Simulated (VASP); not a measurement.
Wanted: the native input for a VASP 6.6.1 run.

```yaml
Task: single point
Functional: LDA
Potentials_or_basis: VASP PAW LDA potentials, release 64 (Li_sv, O)
Cutoff: 750 eV
k_mesh: 10 × 10 × 10
Occupations: gaussian, width 0.05 eV
Spin: no spin polarisation
Dipole_correction: no
Further_INCAR_settings: ALGO = Normal; EDIFF = 1e-06; NBANDS = 13
```

The structure of Li2O lies in POSCAR:

```
Li2O
1.0
    0.0000000000      2.2842648250      2.2842648250
    2.2842648250      0.0000000000      2.2842648250
    2.2842648250      2.2842648250      0.0000000000
Li O
2 1
Direct
    0.2552075354      0.2447924646      0.2447924646
    0.7552075354      0.7447924646      0.7447924646
   -0.0045178193      0.0045178193      0.0045178193
```

These files were run (other wordings do the same):

INCAR

```
ALGO = Normal
EDIFF = 1E-6
ENCUT = 750
GGA_COMPAT = F
ISIF = 2
ISMEAR = 0
LASPH = T
LCHARG = T
LELF = T
LREAL = F
LVHAR = T
LWAVE = F
NBANDS = 13
NELM = 120
PREC = Accurate
SIGMA = 0.05
```

KPOINTS

```
k-points
0
Gamma
  10 10 10
```

Potentials or basis: VASP PAW LDA potentials, release 64 (Li_sv, O).

Command:

```sh
$ cat potpaw_LDA.64/Li_sv/POTCAR potpaw_LDA.64/O/POTCAR > POTCAR
$ mpirun -np 1 vasp_std > vasp.out
```

Results of the run:

The pressure is -4.4 GPa and the largest force is 0.235 eV/Å. The band gap on the k mesh is 4.86 eV, indirect (least direct gap 5.49 eV).

It took 50 s on 1 thread of Intel Xeon 6975P-C (shared host), peak memory 0.17 GiB.
